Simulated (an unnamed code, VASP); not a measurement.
## One calculation of PbS, two programs

The input INCAR:

```
  ALGO = Normal
  EDIFF = 1E-6
  ENCUT = 520
  GGA = PE
  ISIF = 2
  ISMEAR = 0
  IVDW = 12
  LASPH = T
  LCHARG = F
  LREAL = F
  LWAVE = F
  NBANDS = 28
  NELM = 100
  PREC = Accurate
  SIGMA = 0.05
```

File KPOINTS:

```
k-points
0
Gamma
  4 6 6
```

Contents of POSCAR:

```
PbS
1.0
   11.2982770800      0.0000000000      0.0000000000
    0.0000000000      3.0043750300      3.0963662137
    0.0000000000     -3.0043750300      3.0963662137
Pb S
2 2
Direct
    0.6245814000      0.2566380300      0.7566380300
    0.3754186000      0.7566380300      0.2566380300
    0.6136752500      0.7643619700      0.2643619700
    0.3863247500      0.2643619700      0.7643619700
```

Input for the unnamed code:

```yaml
crystal:
  lattice:
    - [11.29827708, 0.0, 0.0]
    - [0.0, 3.00437503, 3.0963662137]
    - [0.0, -3.00437503, 3.0963662137]
  atoms:
    - { symbol: Pb, position: [0.6245814, 0.25663803, 0.75663803] }
    - { symbol: Pb, position: [0.3754186, 0.75663803, 0.25663803] }
    - { symbol: S, position: [0.61367525, 0.76436197, 0.26436197] }
    - { symbol: S, position: [0.38632475, 0.26436197, 0.76436197] }
basis:
  ecutwfc: 420
kpoints:
  mp_grid: { grid: [4, 6, 6] }
hamiltonian:
  xc: pbe
  dispersion: d3bj
scf:
  occupations: { method: gaussian, width: 0.05 }
output:
  forces: true
  stress: true
  eigenvalues: true
```

Change from the starting cell: strain +0.000 along x and y, +0.030 along z, atoms carried along.

Alike in both runs: task single point; functional PBE; dispersion D3(BJ); k mesh 4 × 6 × 6; occupations gaussian, width 0.05 eV; no spin polarisation.

```csv
,VASP,unnamed code
version,VASP 6.6.1,unnamed code
potentials or method,"VASP PAW PBE potentials, release 64 (Pb_d, S)","scalar-relativistic, plane waves, PAW"
plane-wave cutoff (eV),520,420
valence electrons in the cell,40,40
```

```csv
,VASP,unnamed code,unnamed code less VASP
gap on the k mesh at the Fermi level (eV),2.06,2.06,0.000
least direct gap on the mesh (eV),2.09,2.08,-0.001
rms of the force components (eV/Å),0.048,0.047,-0.0010
```

Atom by atom the forces differ by 0.003 eV/Å (rms over components).

Spin-orbit coupling is off throughout.

How long it took:

- unnamed code: 6.1 s of wall time on 1 thread (processor not recorded), started by `dft run input.yaml --threads 1 --pin off --max-ram 1228MiB --backend cpu --events-out ev --progress --plain --runs-dir out`.

Each time is that of a single run on a shared host, so it is rough. A run may also have computed things that aren't shown. The unnamed code was a development build.
